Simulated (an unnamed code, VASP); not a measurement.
**Two plane-wave programs on KHF2**

```xyz
8
Lattice="-2.8068 2.8068 3.3652 2.8068 -2.8068 3.3652 2.8068 2.8068 -3.3652" Properties=species:S:1:pos:R:3 pbc="T T T"
K     0.0000    0.0000    1.6826
K     0.0000    0.0000    5.0479
H     0.0000    2.8068    0.0000
H     2.8068    0.0000    0.0000
F     0.8052    3.6120    0.0000
F     2.0017    0.8052    0.0000
F     2.0017   -0.8052    3.3652
F     0.8052    2.0017    3.3652
```

Alike in both runs: functional r2SCAN; k mesh 6 × 6 × 6; occupations fermi-dirac, width 0.02 eV; no spin polarisation.

The unnamed code relaxed the structure, and its values are those at the end. VASP's run is a single point on that final structure, the one shown.

```csv
,VASP,unnamed code
version,VASP 6.6.1,unnamed code
potentials or method,"VASP PAW PBE potentials, release 64 (K_sv, H, F)",PAW plane waves
plane-wave cutoff (eV),520,500
valence electrons in the cell,48,48
```

The unnamed code gave:

- gap on the k mesh at the Fermi level (eV): 8.00
- pressure (GPa): 0.0
- rms of the force components (eV/Å): 0.001

Problem. What did VASP give for the same quantities?

Solution. gap on the k mesh at the Fermi level (eV): 7.98; pressure (GPa): 0.0; rms of the force components (eV/Å): 0.034.

VASP's potentials were made for PBE, not for r2SCAN.

Time and hardware:

|  | unnamed code | VASP |
| --- | --- | --- |
| wall time | 39 s | not given |
| run on | 2 threads | 1 core |
| processor | Arm Neoverse V1 | virtual AMD Turin |
| launch command | `dft run input.yaml --threads 2 --pin off --max-ram 5632MiB --backend cpu --events-out ev --progress --plain --runs-dir out` | `mpirun -np 1 vasp_std > vasp.out` |

Each run was timed once on a host shared with other jobs, which can slow it. The unnamed code's time covers its whole relaxation, of 5 steps. The unnamed code was a development build. These times show the scale of the cost.
